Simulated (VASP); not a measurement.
# Ag6Te2Rh in VASP: further runs

Ag6Te2Rh is run at these levels: PBE; tasks: single point.

Program: VASP 6.6.1. These are calculated values, not measurements. Logs are shortened: lines on timing, memory, paths and dates and some standing lists are left out, and cuts for length are marked.

## 1. The cell of the first run

The typed cell holds 9 atoms: a = 7.753 Å, b = 7.753 Å, c = 3.855 Å, α = 90.00°, β = 90.00°, γ = 60.00°.

## 2. Single point, PBE

The input, INCAR:

```
SYSTEM = Ag6Te2Rh
  PREC = Accurate
  ENCUT = 520
  EDIFF = 1E-6
  ISMEAR = -1
  SIGMA = 0.0532
  LREAL = .FALSE.
  LASPH = .TRUE.
  NELM = 80
  ALGO = Normal
  ISIF = 2
  LWAVE = .FALSE.
  LCHARG = .TRUE.
  GGA = PE
  LELF = .TRUE.
  LVHAR = .TRUE.
  NBANDS = 56
```

The input, KPOINTS:

```
regular mesh
0
G
  3 3 5
  0 0 0
```

The input, POSCAR:

```
Ag6Te2Rh
1.0
    3.8766010000      6.7144660000      0.0000000000
   -3.8766010000      6.7144660000      0.0000000000
    0.0000000000      0.0000000000      3.8554050000
Ag Rh Te
6 1 2
Direct
    0.2420000000      0.7580000000      0.0000000000
    0.7580000000      0.0000000000      0.0000000000
    0.0000000000      0.2420000000      0.0000000000
    0.6068000000      0.3932000000      0.5000000000
    0.3932000000      0.0000000000      0.5000000000
    0.0000000000      0.6068000000      0.5000000000
    0.0000000000      0.0000000000      0.5000000000
    0.3333000000      0.3334000000      0.0000000000
    0.6667000000      0.6666000000      0.0000000000
```

Potentials or basis: VASP PAW PBE potentials, release 64 (Ag, Rh_pv, Te).

The run is started by

```bash
> cat potpaw_PBE.64/Ag/POTCAR potpaw_PBE.64/Rh_pv/POTCAR potpaw_PBE.64/Te/POTCAR > POTCAR
> mpirun -np 1 vasp_std > vasp.out
```

OUTCAR:

```text
SYSTEM = Ag6Te2Rh
   PREC = Accurate
   ENCUT = 520
   EDIFF = 1E-6
   ISMEAR = -1
   LREAL = .FALSE.
   LASPH = .TRUE.
   NELM = 80
   ISIF = 2
   GGA = PE

 ion  position               nearest neighbor table
   1  0.242  0.758  0.000-   7 2.69   7 2.69   8 3.00   9 3.00   2 3.25   3 3.25   5 3.29   5 3.29
                             6 3.29   6 3.29   4 3.42   4 3.42
   2  0.758  0.000  0.000-   7 2.69   7 2.69   9 3.00   8 3.00   3 3.25   1 3.25   4 3.29   4 3.29
                             6 3.29   6 3.29   5 3.42   5 3.42
   3  0.000  0.242  0.000-   7 2.69   7 2.69   9 3.00   8 3.00   2 3.25   1 3.25   4 3.29   4 3.29
                             5 3.29   5 3.29   6 3.42   6 3.42
   4  0.607  0.393  0.500-   7 3.05   9 3.07   9 3.07   8 3.07   8 3.07   2 3.29   3 3.29   3 3.29
                             2 3.29   1 3.42   1 3.42
   5  0.393  0.000  0.500-   7 3.05   8 3.07   8 3.07   9 3.07   9 3.07   1 3.29   1 3.29   3 3.29
                             3 3.29   2 3.42   2 3.42
   6  0.000  0.607  0.500-   7 3.05   8 3.07   8 3.07   9 3.07   9 3.07   1 3.29   1 3.29   2 3.29
                             2 3.29   3 3.42   3 3.42
   7  0.000  0.000  0.500-   2 2.69   3 2.69   2 2.69   3 2.69   1 2.69   1 2.69   6 3.05   5 3.05
                             4 3.05
   8  0.333  0.333  0.000-   1 3.00   3 3.00   2 3.00   6 3.07   6 3.07   4 3.07   4 3.07   5 3.07
                             5 3.07
   9  0.667  0.667  0.000-   3 3.00   1 3.00   2 3.00   4 3.07   4 3.07   6 3.07   6 3.07   5 3.07
                             5 3.07

  LATTYP: Found a hexagonal cell.
 ALAT       =     7.7531986288
 C/A-ratio  =     0.4972663780

  Lattice vectors:

 A1 = (   3.8766010000,  -6.7144660000,   0.0000000000)
 A2 = (   3.8766010000,   6.7144660000,   0.0000000000)
 A3 = (   0.0000000000,   0.0000000000,   3.8554050000)

Analysis of symmetry for initial positions (statically):
=====================================================================
 Subroutine PRICEL returns:
 Original cell was already a primitive cell.

 Routine SETGRP: Setting up the symmetry group for a
 hexagonal supercell.

 Subroutine GETGRP returns: Found  4 space group operations
 (whereof  4 operations were pure point group operations)
 out of a pool of 24 trial point group operations.

The static configuration has the point symmetry C_2v.

Analysis of symmetry for dynamics (positions and initial velocities):
=====================================================================
 Subroutine PRICEL returns:
 Original cell was already a primitive cell.

 Routine SETGRP: Setting up the symmetry group for a
 hexagonal supercell.

 Subroutine GETGRP returns: Found  4 space group operations
 (whereof  4 operations were pure point group operations)
 out of a pool of 24 trial point group operations.

The dynamic configuration has the point symmetry C_2v.

 Subroutine INISYM returns: Found  4 space group operations
 (whereof  4 operations are pure point group operations),
 and found     1 'primitive' translations

----------------------------------------------------------------------------------------

                                     Primitive cell

  volume of cell :     200.7070

  direct lattice vectors                    reciprocal lattice vectors
     3.876601000  6.714466000  0.000000000     0.128978969  0.074466086  0.000000000
    -3.876601000  6.714466000  0.000000000    -0.128978969  0.074466086  0.000000000
     0.000000000  0.000000000  3.855405000     0.000000000  0.000000000  0.259376123

  length of vectors
     7.753198629  7.753198629  3.855405000     0.148932106  0.148932106  0.259376123

  position of ions in fractional coordinates (direct lattice)
     0.242000000  0.758000000  0.000000000
     0.758000000  0.000000000  0.000000000
     0.000000000  0.242000000  0.000000000
     0.606800000  0.393200000  0.500000000
     0.393200000  0.000000000  0.500000000
     0.000000000  0.606800000  0.500000000
     0.000000000  0.000000000  0.500000000
     0.333300000  0.333400000  0.000000000
     0.666700000  0.666600000  0.000000000

  ion indices of the primitive-cell ions
   primitive index   ion index
                 1           1
                 2           2
                 3           3
                 4           4
                 5           5
                 6           6
                 7           7
                 8           8
                 9           9

----------------------------------------------------------------------------------------

 KPOINTS: regular mesh

Automatic generation of k-mesh.
 Grid dimensions read from file:
 generate k-points for:    3    3    5

 Generating k-lattice:

  Cartesian coordinates                     Fractional coordinates (reciprocal lattice)
     0.042992990  0.024822029  0.000000000     0.333333333  0.000000000  0.000000000
    -0.042992990  0.024822029  0.000000000     0.000000000  0.333333333  0.000000000
     0.000000000  0.000000000  0.051875225     0.000000000  0.000000000  0.200000000

  Length of vectors
     0.049644035  0.049644035  0.051875225

  Shift w.r.t. Gamma in fractional coordinates (k-lattice)
     0.000000000  0.000000000  0.000000000

 Subroutine IBZKPT returns following result:
 ===========================================

 Found     12 irreducible k-points:

 Following reciprocal coordinates:
            Coordinates               Weight
  0.000000  0.000000  0.000000      1.000000
  0.333333 -0.000000  0.000000      4.000000
 -0.000000  0.333333  0.000000      2.000000
 -0.333333  0.333333  0.000000      2.000000
  0.000000  0.000000  0.200000      2.000000
  0.333333 -0.000000  0.200000      8.000000
 -0.000000  0.333333  0.200000      4.000000
 -0.333333  0.333333  0.200000      4.000000
  0.000000  0.000000  0.400000      2.000000
  0.333333 -0.000000  0.400000      8.000000
 -0.000000  0.333333  0.400000      4.000000
 -0.333333  0.333333  0.400000      4.000000
   k-points           NKPTS =     12   k-points in BZ     NKDIM =     12   number of bands    NBANDS=     56
   number of dos      NEDOS =    301   number of ions     NIONS =      9
   total plane-waves  NPLWV = 108000
   dimension x,y,z NGX =    60 NGY =   60 NGZ =   30
   dimension x,y,z NGXF=   120 NGYF=  120 NGZF=   60
   ions per type =               6   1   2
   NGX,Y,Z   is equivalent  to a cutoff of  12.87, 12.87, 12.94 a.u.
   NGXF,Y,Z  is equivalent  to a cutoff of  25.73, 25.73, 25.87 a.u.
 SYSTEM =  Ag6Te2Rh
   PREC   = accura    normal or accurate (medium, high low for compatibility)
   ISTART =      0    job   : 0-new  1-cont  2-samecut
   ICHARG =      2    charge: 1-file 2-atom 10-const
   ISPIN  =      1    spin polarized calculation?
   LNONCOLLINEAR =      F non collinear calculations
   LSORBIT =      F    spin-orbit coupling
   LASPH  =      T    aspherical Exc in radial PAW
   ENCUT  =  520.0 eV  38.22 Ry    6.18 a.u.  14.42 14.42  7.17*2*pi/ulx,y,z
   NELM   =     80;   NELMIN=  2; NELMDL= -5     # of ELM steps
   EDIFF  = 0.1E-05   stopping-criterion for ELM
   LREAL  =      F    real-space projection
   EDIFFG = 0.1E-04   stopping-criterion for IOM
   NSW    =      0    number of steps for IOM
   IBRION =     -1    ionic relax: 0-MD 1-quasi-New 2-CG
   NFREE  =      0    steps in history (QN), initial steepest desc. (CG)
   ISIF   =      2    stress and relaxation
   ISYM   =      2    0-nonsym 1-usesym 2-fastsym
   POTIM  = 0.5000    time-step for ionic-motion
   TEBEG  =    0.0;   TEEND  =   0.0 temperature during run
   PSTRESS=    0.0 pullay stress
   NELECT =      93.0000    total number of electrons
   NUPDOWN=      -1.0000    fix difference up-down
   EMIN   =  10.00;   EMAX   =-10.00  energy-range for DOS
   EFERMI =   0.00;   METHOD = LEGACY
   ISMEAR =    -1;   SIGMA  =   0.05  broadening in eV -4-tet -1-fermi 0-gaus
   EFERMI_NEDOS =   21; number of points for ismear=-14 and -15
   IALGO  =     38    algorithm
   IMIX   =      4    mixing-type and parameters
     AMIX     =   0.40;   BMIX     =  1.00
     AMIX_MAG =   1.60;   BMIX_MAG =  1.00
  volume/ion in A,a.u.               =      22.30       150.49
  Fermi-wavevector in a.u.,A,eV,Ry     =   1.266820  2.393943 21.835081  1.604833
  Thomas-Fermi vector in A             =   2.400001
   LORBIT       =      0    0 simple, 1 ext, 2 COOP (PROOUT), +10 PAW based schemes
   GGA     = PE    functional components
   LHFCALC =     F    Hartree Fock is set to
   AEXX    =    0.0000 exact exchange contribution
   IVDW    =     0    specifies the selected vdW correction
   LEPSILON=     F    determine dielectric tensor
   LRPA    =     F    only Hartree local field effects (RPA)
 non-spin polarized calculation
  energy-cutoff  :      520.00
  volume of cell :      200.71
 maximum number of plane-waves:      5432
 NGX is ok and might be reduce to    60

 number of electron      93.0000005 magnetization

 Free energy of the ion-electron system (eV)
  ---------------------------------------------------
  ext. energy  EPLUGINS =         0.00000000
  ---------------------------------------------------
  free energy    TOTEN  =       -27.34397229 eV

  energy without entropy =      -27.27040562  energy(sigma->0) =      -27.30718895

 E-fermi :   6.4676     XC(G=0): -10.7921

 val. band max:        6.4313223090   @ k =  -0.0000   0.3333   0.0000
 cond. band min:       6.4810262220   @ k =  -0.3333   0.3333   0.4000
 fundamental gap:      0.0497039130
 Fermi energy:         6.4676056330

 k-point     1 :       0.0000    0.0000    0.0000
  band No.  band energies     occupation
      1     -38.5308      2.00000
      2     -38.2728      2.00000
      3     -38.2728      2.00000
      4      -5.3280      2.00000
      5      -4.8284      2.00000
      6       1.1295      2.00000
[... 48 lines left out ...]
     55      12.4153      0.00000
     56      12.4169      0.00000

 k-point     2 :       0.3333   -0.0000    0.0000
  band No.  band energies     occupation
      1     -38.5308      2.00000
      2     -38.2728      2.00000
      3     -38.2728      2.00000
      4      -5.2238      2.00000
      5      -4.9387      2.00000
      6       0.8898      2.00000
[... 48 lines left out ...]
     55      12.2037      0.00000
     56      12.4310      0.00000

 k-point     3 :      -0.0000    0.3333    0.0000
  band No.  band energies     occupation
      1     -38.5308      2.00000
      2     -38.2728      2.00000
      3     -38.2728      2.00000
      4      -5.2240      2.00000
      5      -4.9385      2.00000
      6       0.8894      2.00000
[... 464 lines left out ...]
 k-point    11 :      -0.0000    0.3333    0.4000
  band No.  band energies     occupation
      1     -38.5358      2.00000
      2     -38.2724      2.00000
      3     -38.2724      2.00000
      4      -4.6076      2.00000
      5      -4.4765      2.00000
      6       1.1128      2.00000
[... 48 lines left out ...]
     55      10.8194      0.00000
     56      11.0404      0.00000

 k-point    12 :      -0.3333    0.3333    0.4000
  band No.  band energies     occupation
      1     -38.5358      2.00000
      2     -38.2724      2.00000
      3     -38.2724      2.00000
      4      -4.5413      2.00000
      5      -4.5410      2.00000
      6       1.2566      2.00000
[... 48 lines left out ...]
     55      10.5392      0.00000
     56      11.0979      0.00000

------------------------ aborting loop because EDIFF is reached ----------------------------------------

  FORCE on cell =-STRESS in cart. coord.  units (eV):
  Direction    XX          YY          ZZ          XY          YZ          ZX
  --------------------------------------------------------------------------------------
  -------------------------------------------------------------------------------------
  Total       -4.1369432     -4.1365840     -1.7260494      0.0003069      0.0000000      0.0000000
  in kB      -33.0238390    -33.0209716    -13.7784771      0.0024501      0.0000000      0.0000000
  external PRESSURE =     -26.6077626 kB  Pullay stress =       0.0000000 kB

 VOLUME and BASIS-vectors are now :
 -----------------------------------------------------------------------------
  energy-cutoff  :      520.00
  volume of cell :      200.71
      direct lattice vectors                 reciprocal lattice vectors
     3.876601000  6.714466000  0.000000000     0.128978969  0.074466086  0.000000000
    -3.876601000  6.714466000  0.000000000    -0.128978969  0.074466086  0.000000000
     0.000000000  0.000000000  3.855405000     0.000000000  0.000000000  0.259376123

 POSITION                                       TOTAL-FORCE (eV/Angst)
 -----------------------------------------------------------------------------------
     -2.00033      6.71447      0.00000         0.328326      0.000427      0.000000
      2.93846      5.08957      0.00000        -0.164515     -0.284948      0.000000
     -0.93814      1.62490      0.00000        -0.163793      0.284552      0.000000
      0.82804      6.71447      1.92770         0.342786     -0.000231      0.000000
      1.52428      2.64013      1.92770        -0.171310     -0.296718      0.000000
     -2.35232      4.07434      1.92770        -0.171593      0.296746      0.000000
      0.00000      0.00000      1.92770        -0.000018     -0.000031      0.000000
     -0.00039      4.47653      0.00000         0.001218     -0.000568      0.000000
      0.00039      8.95240      0.00000        -0.001101      0.000771      0.000000
 -----------------------------------------------------------------------------------
    total drift:                               -0.000005      0.000003      0.000000

  FREE ENERGIE OF THE ION-ELECTRON SYSTEM (eV)
  ---------------------------------------------------
  free  energy   TOTEN  =       -27.3439722879 eV

  energy  without entropy=      -27.2704056210  energy(sigma->0) =      -27.30718895
```

It took 2.8 min on 1 thread of AMD EPYC 7R13 (Zen 3), shared host; peak memory 0.34 GiB.

What came out:

- Free energy: -27.3440 eV
- Pressure: -2.7 GPa
- Largest force: 0.343 eV/Å
- Band gap on the k mesh: zero (an odd number of electrons rules out a gap without spin polarisation)

Forces in eV/Å, atoms in the order of the input:
```
Ag   0.328  0.000  0.000
Ag  -0.165 -0.285  0.000
Ag  -0.164  0.285  0.000
Ag   0.343  0.000  0.000
Ag  -0.171 -0.297  0.000
Ag  -0.172  0.297  0.000
Rh   0.000  0.000  0.000
Te   0.001 -0.001  0.000
Te  -0.001  0.001  0.000
```

Levels at points of the mesh, in eV from the Fermi level:
```
           k point  band 44  band 45  band 46  band 47  band 48  band 49  band 50  band 51
(0.00, 0.00, 0.00)    -0.28    -0.04    -0.04     0.90     1.32     1.32     1.79     4.43
```

Caveat: spin-orbit coupling is left out, which moves the levels of the heavy elements.

(Continued in part 2 of 2.)

The gap in the log of VASP goes by the Fermi energy; the results here count the filled bands.